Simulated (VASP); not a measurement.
# Cu in VASP: single point with PBEsol+D3(BJ)

Aim: the single point of Cu with PBEsol+D3(BJ).

All numbers are computed with VASP 6.6.1; they aren't measurements. Logs are shortened: lines on timing, memory, paths and dates and some standing lists are left out, and cuts for length are marked.

### Step 1. The cell of the first run

The cell holds a slab with vacuum, 3 atoms: a = 2.458 Å, b = 2.458 Å, c = 20.953 Å, α = 90.00°, β = 90.00°, γ = 120.00°.

### Step 2. Single point, PBEsol+D3(BJ)

The input, INCAR:

```
SYSTEM = Cu
PREC     = Accurate       ! precision mode
ENCUT    = 520            ! plane-wave cutoff, eV
EDIFF    = 1E-6           ! SCF threshold, eV
ISMEAR   = 1              ! smearing method
SIGMA    = 0.1            ! smearing width, eV
LREAL    = .False.        ! projectors in reciprocal space
LASPH    = .True.         ! aspherical terms in the spheres
NELM     = 120            ! most SCF steps
ALGO     = Normal         ! electronic algorithm
ISIF     = 2              ! what is computed and relaxed
LWAVE    = .False.        ! write WAVECAR
LCHARG   = .False.        ! write CHGCAR
LDIPOL   = .True.       
IDIPOL   = 3            
DIPOL    = 0.5 0.5 0.432
GGA      = PS             ! functional
IVDW     = 12             ! dispersion correction
NBANDS   = 24             ! bands
GGA_COMPAT= .False.      
NELMDL   = -8
```

The input, KPOINTS:

```
regular mesh
0
Gamma
  15 15 1
  0 0 0
```

The input, POSCAR:

```
Cu
1.0
    2.4583702516      0.0000000000      0.0000000000
   -1.2291851258      2.1290110898      0.0000000000
    0.0000000000      0.0000000000     20.9526120466
Cu
3
Direct
    0.0000000000      0.0000000000      0.3340872243
    0.6666666667      0.3333333333      0.4317634400
    0.3333333333      0.6666666667      0.5291066090
```

Potentials or basis: VASP PAW PBE potentials, release 64 (Cu).

Launch:

```sh
$ cat potpaw_PBE.64/Cu/POTCAR > POTCAR
$ mpirun -np 1 vasp_std > vasp.out
```

OUTCAR:

```text
SYSTEM = Cu
   PREC = Accurate
   ENCUT = 520
   EDIFF = 1E-6
   ISMEAR = 1
   LREAL = .False.
   LASPH = .True.
   NELM = 120
   ISIF = 2
   GGA = PS
   IVDW = 12
   NELMDL = -8
 IVDW          = 12

 ion  position               nearest neighbor table
   1  0.000  0.000  0.334-   2 2.49   2 2.49   2 2.49
   2  0.667  0.333  0.432-   3 2.48   3 2.48   3 2.48   1 2.49   1 2.49   1 2.49
   3  0.333  0.667  0.529-   2 2.48   2 2.48   2 2.48

  LATTYP: Found a hexagonal cell.
 ALAT       =     2.4583702516
 C/A-ratio  =     8.5229684312

  Lattice vectors:

 A1 = (   2.4583702516,   0.0000000000,   0.0000000000)
 A2 = (  -1.2291851258,   2.1290110898,   0.0000000000)
 A3 = (   0.0000000000,   0.0000000000,  20.9526120466)

Analysis of symmetry for initial positions (statically):
=====================================================================
 Subroutine PRICEL returns:
 Original cell was already a primitive cell.

 Routine SETGRP: Setting up the symmetry group for a
 hexagonal supercell.

 Subroutine GETGRP returns: Found  6 space group operations
 (whereof  6 operations were pure point group operations)
 out of a pool of 24 trial point group operations.

The static configuration has the point symmetry C_3v.

Analysis of symmetry for dynamics (positions and initial velocities):
=====================================================================
 Subroutine PRICEL returns:
 Original cell was already a primitive cell.

 Routine SETGRP: Setting up the symmetry group for a
 hexagonal supercell.

 Subroutine GETGRP returns: Found  6 space group operations
 (whereof  6 operations were pure point group operations)
 out of a pool of 24 trial point group operations.

The dynamic configuration has the point symmetry C_3v.

 Subroutine INISYM returns: Found  6 space group operations
 (whereof  6 operations are pure point group operations),
 and found     1 'primitive' translations

----------------------------------------------------------------------------------------

                                     Primitive cell

  volume of cell :     109.6638

  direct lattice vectors                    reciprocal lattice vectors
     2.458370252  0.000000000  0.000000000     0.406773552  0.234850820  0.000000000
    -1.229185126  2.129011090  0.000000000     0.000000000  0.469701640  0.000000000
     0.000000000  0.000000000 20.952612047     0.000000000  0.000000000  0.047726746

  length of vectors
[... 89 lines left out ...]
   NFREE  =      0    steps in history (QN), initial steepest desc. (CG)
   ISIF   =      2    stress and relaxation
   ISYM   =      2    0-nonsym 1-usesym 2-fastsym
   POTIM  = 0.5000    time-step for ionic-motion
   TEBEG  =    0.0;   TEEND  =   0.0 temperature during run
   PSTRESS=    0.0 pullay stress
   NELECT =      33.0000    total number of electrons
   NUPDOWN=      -1.0000    fix difference up-down
   EMIN   =  10.00;   EMAX   =-10.00  energy-range for DOS
   EFERMI =   0.00;   METHOD = LEGACY
   ISMEAR =     1;   SIGMA  =   0.10  broadening in eV -4-tet -1-fermi 0-gaus
   EFERMI_NEDOS =   21; number of points for ismear=-14 and -15
   IALGO  =     38    algorithm
   IMIX   =      4    mixing-type and parameters
     AMIX     =   0.40;   BMIX     =  1.00
     AMIX_MAG =   1.60;   BMIX_MAG =  1.00
  volume/ion in A,a.u.               =      36.55       246.68
  Fermi-wavevector in a.u.,A,eV,Ry     =   1.097046  2.073117 16.374760  1.203511
  Thomas-Fermi vector in A             =   2.233399
   LORBIT       =      0    0 simple, 1 ext, 2 COOP (PROOUT), +10 PAW based schemes
   GGA     = PS    functional components
   LHFCALC =     F    Hartree Fock is set to
   AEXX    =    0.0000 exact exchange contribution
   IVDW    =    12    specifies the selected vdW correction
   LEPSILON=     F    determine dielectric tensor
   LRPA    =     F    only Hartree local field effects (RPA)
 non-spin polarized calculation
 Methfessel and Paxton  Order N= 1 SIGMA  =   0.10
  energy-cutoff  :      520.00
  volume of cell :      109.66
 maximum number of plane-waves:      2990
   NGX =  9   NGY =  9   NGZ = 77

 dipolmoment           0.000000      0.000000      0.000246 electrons x Angstroem

 number of electron      32.9999989 magnetization

 dipolmoment           0.000000      0.000000     -0.000077 electrons x Angstroem

 Free energy of the ion-electron system (eV)
  ---------------------------------------------------
  ext. energy  EPLUGINS =         0.00000000
  ---------------------------------------------------
  free energy    TOTEN  =       -11.86011534 eV

  energy without entropy =      -11.85989145  energy(sigma->0) =      -11.86004071

 E-fermi :  -0.8802     XC(G=0):  -4.8422

 val. band max:       -0.8919342114   @ k =   0.0667  -0.0000   0.0000
 cond. band min:      -0.8061416413   @ k =   0.1333   0.1333   0.0000
 fundamental gap:      0.0857925701
 Fermi energy:        -0.8801732272

 k-point     1 :       0.0000    0.0000    0.0000
  band No.  band energies     occupation
      1     -10.2642      2.00000
      2      -8.1919      2.00000
      3      -6.6742      2.00000
      4      -4.2848      2.00000
      5      -4.1723      2.00000
      6      -4.1427      2.00000
[... 637 lines left out ...]
     23       9.4474      0.00000
     24       9.7932      0.00000

 [... further k-points ...]

------------------------ aborting loop because EDIFF is reached ----------------------------------------

 vacuum level on the upper side and lower side of the slab       (xc-potential included)        -0.164        -0.161

 Edisp (eV)   -1.02660

 E8    (eV) :    -0.6926

  FORCE on cell =-STRESS in cart. coord.  units (eV):
  Direction    XX          YY          ZZ          XY          YZ          ZX
  --------------------------------------------------------------------------------------
  -------------------------------------------------------------------------------------
  Total      -0.16697    -0.16697     0.17425     0.00000    -0.00000     0.00000
  in kB      -2.43941    -2.43941     2.54583     0.00000    -0.00000     0.00000
  external pressure =       -0.78 kB  Pullay stress =        0.00 kB

 VOLUME and BASIS-vectors are now :
 -----------------------------------------------------------------------------
  energy-cutoff  :      520.00
  volume of cell :      109.66
      direct lattice vectors                 reciprocal lattice vectors
     2.458370252  0.000000000  0.000000000     0.406773552  0.234850820  0.000000000
    -1.229185126  2.129011090  0.000000000     0.000000000  0.469701640  0.000000000
     0.000000000  0.000000000 20.952612047     0.000000000  0.000000000  0.047726746

 POSITION                                       TOTAL-FORCE (eV/Angst)
 -----------------------------------------------------------------------------------
      0.00000      0.00000      7.00000         0.000000      0.000000     -0.031910
      1.22919      0.70967      9.04657         0.000000      0.000000     -0.033740
     -0.00000      1.41934     11.08617        -0.000000      0.000000      0.065650
 -----------------------------------------------------------------------------------
    total drift:                                0.000000      0.000000     -0.002156

  FREE ENERGIE OF THE ION-ELECTRON SYSTEM (eV)
  ---------------------------------------------------
  free  energy   TOTEN  =       -12.8867153413 eV

  energy  without entropy=      -12.8864914449  energy(sigma->0) =      -12.88664071

 vacuum level on the upper side and lower side of the slab         3.929         3.932
```

Run time: 2.4 min. Hardware: 1 thread of Intel Xeon 8481C, shared host; peak memory 0.25 GiB.

Results:

* Free energy: -12.8867 eV
* Largest force: 0.066 eV/Å
* Band gap on the k mesh: zero (an odd number of electrons rules out a gap without spin polarisation)
* Dispersion energy per atom: -0.342 eV

Forces on the atoms (eV/Å):
```
Cu   0.000  0.000 -0.032
Cu   0.000  0.000 -0.034
Cu   0.000  0.000  0.066
```

Levels at points of the mesh, in eV from the Fermi level:
| k point | band 13 | band 14 | band 15 | band 16 | band 17 | band 18 | band 19 | band 20 | band 21 | band 22 |
| --- | --- | --- | --- | --- | --- | --- | --- | --- | --- | --- |
| (0.00, 0.00, 0.00) | -2.28 | -1.94 | -1.94 | -1.77 | -1.70 | -1.70 | -0.43 | 4.39 | 4.85 | 5.33 |

Caveat: the PAW data sets were made with another functional, which shifts forces and pressure a little.

The gap in the log of VASP goes by the Fermi energy; the results here count the filled bands.